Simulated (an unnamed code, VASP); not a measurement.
## One calculation of Yb, two programs

The input INCAR:

```
SYSTEM = Yb
PREC = Accurate
ENCUT = 520
EDIFF = 1E-7
ISMEAR = 0
SIGMA = 0.15
LREAL = .FALSE.
LASPH = .TRUE.
NELM = 60
ALGO = Fast
ISIF = 2
LWAVE = .FALSE.
LCHARG = .FALSE.
GGA = PE
NBANDS = 18
```

Contents of KPOINTS:

```
regular mesh
0
G
  16 16 16
  0 0 0
```

File POSCAR:

```
Yb
1.0
    0.0000000000      2.8212154969      2.4174995593
    2.8212154969      0.0000000000      2.4174995593
    2.8212154969      2.8212154969      0.0000000000
Yb
1
Direct
    0.0000000000      0.0000000000      0.0000000000
```

Input for the unnamed code:

```yaml
crystal:
  lattice:
    - [0.0, 2.8212154969, 2.4174995593]
    - [2.8212154969, 0.0, 2.4174995593]
    - [2.8212154969, 2.8212154969, 0.0]
  atoms:
    - { symbol: Yb, position: [0.0, 0.0, 0.0] }
basis:
  ecutwfc: 420
kpoints:
  mp_grid: { grid: [16, 16, 16] }
hamiltonian:
  xc: pbe
scf:
  occupations: { method: gaussian, width: 0.15 }
output:
  forces: true
  stress: true
  eigenvalues: true
```

Alike in both runs: task single point; functional PBE; k mesh 16 × 16 × 16; occupations gaussian, width 0.15 eV; no spin polarisation.

|  | VASP | unnamed code |
| --- | --- | --- |
| version | VASP 6.6.1 | unnamed code |
| potentials or method | VASP PAW PBE potentials, release 64 (Yb) | scalar-relativistic, plane waves, PAW |
| plane-wave cutoff (eV) | 520 | 420 |
| valence electrons in the cell | 24 | 24 |

|  | VASP | unnamed code | unnamed code less VASP |
| --- | --- | --- | --- |
| gap on the k mesh at the Fermi level (eV) | none | none | - |
| pressure (GPa) | -1.7 | -1.5 | +0.22 |
| traceless stress, the component that is largest in VASP (GPa) | 0.05 | 0.06 | +0.011 |

A gap of «none» marks a metal or a gap that the smearing closes.

Spin-orbit coupling is off throughout.

Time and hardware:

- unnamed code: 7.6 s of wall time on 2 threads of an Arm Neoverse V1, started by `dft run input.yaml --threads 2 --pin off --max-ram 5120MiB --backend cpu --events-out ev --progress --plain --runs-dir out`.

Each time is that of a single run on a shared host, so it is rough. A time includes anything else that the run computed. The unnamed code was a development build.
